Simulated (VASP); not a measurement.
Al4B3Sb:

```
Al B Sb
1.0
     5.22561    0.00000    0.00000
    -2.61280    4.52551    0.00000
     0.00000    0.00000    5.43920
Al B Sb
4 3 1
Direct
  0.33333 0.66667 0.50000
  0.66667 0.33333 0.50000
  0.33333 0.66667 0.00000
  0.66667 0.33333 0.00000
  0.68122 0.00000 0.00000
  0.00000 0.68122 0.00000
  0.31878 0.31878 0.00000
  0.00000 0.00000 0.00000
```

The cell was generated, and may not be a known phase.

* Program: VASP 6.6.1
* Task: relaxation of cell and atoms
* Functional: PBE
* Potentials or basis: VASP PAW PBE potentials, release 64 (Al, B, Sb)
* Cutoff: 500 eV
* k mesh: 4 × 4 × 3
* Occupations: gaussian, width 0.2 eV
* Spin: no spin polarisation

At the start: pressure 65.6 GPa; volume 16.08 Å³/atom.

Where does the relaxation end?

Over 13 steps the energy falls by 1924.0 meV/atom and the volume is 22.66 Å³/atom (+41.0 %); space group P-62m (No. 189, to 0.1 Å) before and after.

The path:
```tsv
step	energy change (eV)	largest force (eV/Å)	pressure (GPa)	volume (Å³)
1	0.0000	12.6896	65.62	128.63
2	-9.3665	0.3622	-7.61	280.93
3	-13.2939	3.0659	2.02	189.46
4	-13.2633	2.8725	0.66	194.43
5	-13.2812	2.9563	1.21	192.32
6	-14.3910	1.7621	-3.57	199.89
7	-14.4634	1.4675	-4.42	201.85
8	-15.1782	0.9381	-1.87	186.15
9	-15.3267	0.1190	0.88	176.20
10	-15.3283	0.2276	0.55	177.20
11	-15.3860	0.0157	0.78	178.43
12	-15.3864	0.0035	0.76	178.35
13	-15.3921	0.0050	-0.12	181.31
```

Final structure:
```yaml
crystal:
  lattice:
    - [6.41698, 0.00000, 0.00000]
    - [-3.20849, 5.55727, 0.00000]
    - [0.00000, 0.00000, 5.08417]
  atoms:
    - { symbol: Al, position: [0.33333, 0.66667, 0.50000] }
    - { symbol: Al, position: [0.66667, 0.33333, 0.50000] }
    - { symbol: Al, position: [0.33333, 0.66667, 0.00000] }
    - { symbol: Al, position: [0.66667, 0.33333, 0.00000] }
    - { symbol: B, position: [0.65808, 0.00000, 0.00000] }
    - { symbol: B, position: [0.00000, 0.65808, 0.00000] }
    - { symbol: B, position: [0.34192, 0.34192, 0.00000] }
    - { symbol: Sb, position: [0.00000, 0.00000, 0.00000] }
```

Caveat: the k points lie up to 0.41 Å⁻¹ apart in the final cell, too coarse for converged energies and pressures of a metal; the volume moved by over 15 % at a fixed basis, so the end points are rough.

The PBE cell relaxation behind this (8 atoms in its input) took 4.5 min of wall time on one MPI rank of Intel Xeon 8481C. Launch command: `mpirun -np 1 vasp_std > vasp.out`. The host was shared, so the time is rough.
